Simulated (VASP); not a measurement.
# LiH16ClO8: single point with PBE

The system is LiH16ClO8.

```xyz
26
Lattice="6.5731 0.0000 0.0000 0.0000 6.5731 0.0000 0.0000 0.0000 6.5731" Properties=species:S:1:pos:R:3 pbc="T T T"
O     3.7618    4.1073    4.7953
O     5.0196    4.2657    7.0374
O     6.5633    1.8141    4.1253
O     2.9935    5.6833    2.2537
O     1.1504   -0.0279    0.4644
O     0.1015    5.1827    3.0989
O     2.1460    2.6678    1.4717
O     2.6654    1.7532    4.5514
H     3.5006    4.6462    4.0632
H     3.3541    3.1474    4.6099
H     4.6920    4.3546    6.1092
H     5.0956    3.2626    7.1657
H     6.3450    1.6489    3.2199
H     6.4264    0.9707    4.5686
H     3.5239    6.5031    2.3420
H     3.5324    5.1613    1.5996
H     1.2409    0.8590    0.9053
H     2.0476   -0.3391    0.6684
H    -0.3005    4.3135    3.2835
H     1.0357    5.0145    3.3023
H     2.2181    3.0828    0.5857
H     3.1058    2.3420    1.5566
H     1.7037    1.8173    4.3399
H     2.8441    0.9516    5.0534
Li   -0.4573    5.8624    1.3783
Cl    5.0064    1.1866    1.4648
```

| Property | Result |
| --- | --- |
| Program | VASP 6.6.1 |
| Task | single point |
| Functional | PBE |
| Potentials or basis | VASP PAW PBE potentials, release 64 (O, H, Li_sv, Cl) |
| Cutoff | 650 eV |
| k mesh | 1 × 1 × 1 |
| Occupations | fermi-dirac, width 0.02 eV |
| Spin | no spin polarisation |

```
Pressure      : 0.9 GPa
Largest force : 2.245 eV/Å
```

Forces on the atoms (eV/Å):
```
O   -0.329 -2.138  0.600
O    0.472 -0.910  0.851
O    0.893  0.758  1.565
O    0.341 -0.675 -0.149
O   -0.154  1.011 -0.128
O   -0.192 -0.476  0.218
O    1.398 -0.293 -0.506
O    0.393  0.332 -0.338
H   -0.336  0.971 -1.383
H    0.730  1.347  0.517
H   -0.332 -0.101 -0.435
H    0.042  1.378 -0.014
H   -0.660 -0.313 -1.797
H   -0.209 -0.445  0.322
H    0.142  0.293  0.019
H   -0.108 -0.121  0.461
H   -0.321  0.051 -0.392
H    0.145 -0.750  0.297
H   -0.273  0.069  0.169
H    0.404  0.267 -0.292
H   -0.375  0.007  0.182
H   -1.199  0.172  0.266
H   -0.375 -0.235  0.077
H   -0.170 -0.148  0.239
Li   0.278 -0.666 -0.397
Cl  -0.203  0.616  0.048
```

Stress tensor (GPa, compression positive):
```
 1.17 -0.50  1.11
-0.50 -0.13 -1.11
 1.11 -1.11  1.73
```

Levels at points of the mesh, in eV from the Fermi level:
```tsv
k point	band 35	band 36	band 37	band 38	band 39	band 40
(0.00, 0.00, 0.00)	-0.73	-0.70	-0.61	4.08	6.96	7.03
```

Wall time 86 s on 1 thread of Intel Xeon 8481C (shared host), peak memory 0.42 GiB.

Caveat: the k points lie up to 0.96 Å⁻¹ apart, too coarse for converged energies, forces and pressures.
